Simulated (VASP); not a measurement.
Wanted: the native input for a VASP 6.6.1 run.

```yaml
Task: single point
Functional: LDA
Potentials_or_basis: VASP PAW LDA potentials, release 64 (Pb_d, Zr_sv, Se)
Cutoff: 400 eV
k_mesh: 3 × 2 × 2
Occupations: gaussian, width 0.1 eV
Spin: no spin polarisation
Dipole_correction: no
Further_INCAR_settings: ALGO = Normal; EDIFF = 1e-06; NBANDS = 70
```

The structure of ZrPb2Se3 lies in POSCAR:

```
ZrPb2Se3
1.0
    4.8695220000      0.4148510000      0.3066710000
   -0.2357610000      8.8484480000      0.2760900000
   -0.1403110000     -0.5784840000      7.6001790000
Pb Zr Se
4 2 6
Direct
    0.8405195370      0.8076893568      0.6540451322
    0.1686399714      0.6060583510      0.3877467045
    0.3310679538      0.0965081046      0.2819296936
    0.6842343928      0.5803938995      0.1353149976
    0.6352314401      0.4434744244      0.6169829796
    0.8480445056      0.9161854754      0.0542549979
    0.2465863628      0.4445126527      0.9408241063
    0.8252176280      0.2380484495      0.1717673871
    0.3292249852      0.7400494631      0.8919650430
    0.3599804032      0.0340220791      0.6997200058
    0.8015202836      0.1217534952      0.4943299428
    0.9085162714      0.1588613701      0.8607212239
```

One way to write it, as run:

INCAR

```
SYSTEM = ZrPb2Se3
PREC     = Accurate       ! precision mode
ENCUT    = 400            ! plane-wave cutoff, eV
EDIFF    = 1E-6           ! SCF threshold, eV
ISMEAR   = 0              ! smearing method
SIGMA    = 0.1            ! smearing width, eV
LREAL    = .FALSE.        ! projectors in reciprocal space
LASPH    = .TRUE.         ! aspherical terms in the spheres
NELM     = 120            ! most SCF steps
ALGO     = Normal         ! electronic algorithm
ISIF     = 2              ! what is computed and relaxed
LWAVE    = .FALSE.        ! write WAVECAR
LCHARG   = .TRUE.         ! write CHGCAR
LELF     = .TRUE.         ! ELF
LVHAR    = .TRUE.       
NBANDS   = 70             ! bands
GGA_COMPAT= .FALSE.
```

KPOINTS

```
regular mesh
0
G
  3 2 2
  0 0 0
```

Potentials or basis: VASP PAW LDA potentials, release 64 (Pb_d, Zr_sv, Se).

Launch:

```console
$ cat potpaw_LDA.64/Pb_d/POTCAR potpaw_LDA.64/Zr_sv/POTCAR potpaw_LDA.64/Se/POTCAR > POTCAR
$ mpirun -np 1 vasp_std > vasp.out
```

Results of the run:

```json
{
  "Pressure": "-3.0 GPa",
  "Largest force": "1.602 eV/Å",
  "Band gap on the k mesh": "zero (bands 58 and 59 overlap by 0.33 eV)"
}
```

Caveat: the k points lie up to 0.43 Å⁻¹ apart; spin-orbit coupling is left out, which moves the levels of the heavy elements.

Wall time 3.6 min on 1 thread of Intel Xeon 8481C, on a shared host, peak memory 0.29 GiB.
